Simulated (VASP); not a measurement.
Set up this calculation in VASP 6.6.1, as the native input.

- Task: relaxation of the atoms
- Functional: PBE
- Potentials or basis: VASP PAW PBE potentials, release 64 (Al, Si)
- Cutoff: 520 eV
- k mesh: 5 × 5 × 1
- Occupations: gaussian, width 0.1 eV
- Spin: no spin polarisation
- Dipole correction: yes
- Atoms held fixed (from 0): [0, 1, 2, 3, 4, 5, 6, 7, 8, 9, 10, 11]
- Further INCAR settings: ALGO = Normal; EDIFF = 1e-06; IBRION = 2; EDIFFG = -0.025; NSW = 36
- Atoms held along some axes (from 0): atom 12 along a and b

The structure of Al12Si lies in POSCAR:

```
Al12Si
1.0
    5.7143028096      0.0000000000      0.0000000000
    0.0000000000      5.7143028096      0.0000000000
    0.0000000000      0.0000000000     19.6750228547
Al Si
12 1
Selective dynamics
Direct
    0.2500000000      0.2500000000      0.2033034487  F F F
    0.2500000000      0.7500000000      0.2033034487  F F F
    0.7500000000      0.2500000000      0.2033034487  F F F
    0.7500000000      0.7500000000      0.2033034487  F F F
    0.0000000000      0.0000000000      0.3092772455  F F F
    0.0000000000      0.5000000000      0.3092772455  F F F
    0.5000000000      0.0000000000      0.3092772455  F F F
    0.5000000000      0.5000000000      0.3092772455  F F F
    0.2500000000      0.2500000000      0.4155025849  F F F
    0.2500000000      0.7500000000      0.4155025849  F F F
    0.7500000000      0.2500000000      0.4155025849  F F F
    0.7500000000      0.7500000000      0.4155025849  F F F
    0.5000000000      0.5000000000      0.4843933480  F F T
```

These files were run (other wordings do the same):

INCAR

```
SYSTEM = Al12Si
ALGO = Normal ; DIPOL = 0.5 0.5 0.323
EDIFF = 1E-6 ; EDIFFG = -0.025
ENCUT = 520 ; GGA = PE
IBRION = 2 ; IDIPOL = 3
ISIF = 2 ; ISMEAR = 0
LASPH = .TRUE. ; LCHARG = .FALSE.
LDIPOL = .TRUE. ; LREAL = .FALSE.
LWAVE = .FALSE. ; NELM = 100
NSW = 36 ; PREC = Accurate
SIGMA = 0.1
```

KPOINTS

```
k-points
0
G
  5 5 1
  0 0 0
```

Potentials or basis: VASP PAW PBE potentials, release 64 (Al, Si).

Command:

```console
$ cat potpaw_PBE.64/Al/POTCAR potpaw_PBE.64/Si/POTCAR > POTCAR
$ mpirun -np 1 vasp_std > vasp.out
```

Results of the run:

```
Energy gained by relaxing : 20.0 meV/atom
Ionic steps               : 3
Band gap on the k mesh    : zero (bands 20 and 21 overlap by 0.60 eV)
```

It took 11 min on 1 thread of Intel Xeon 8481C, with other jobs on the host, peak memory 0.65 GiB.
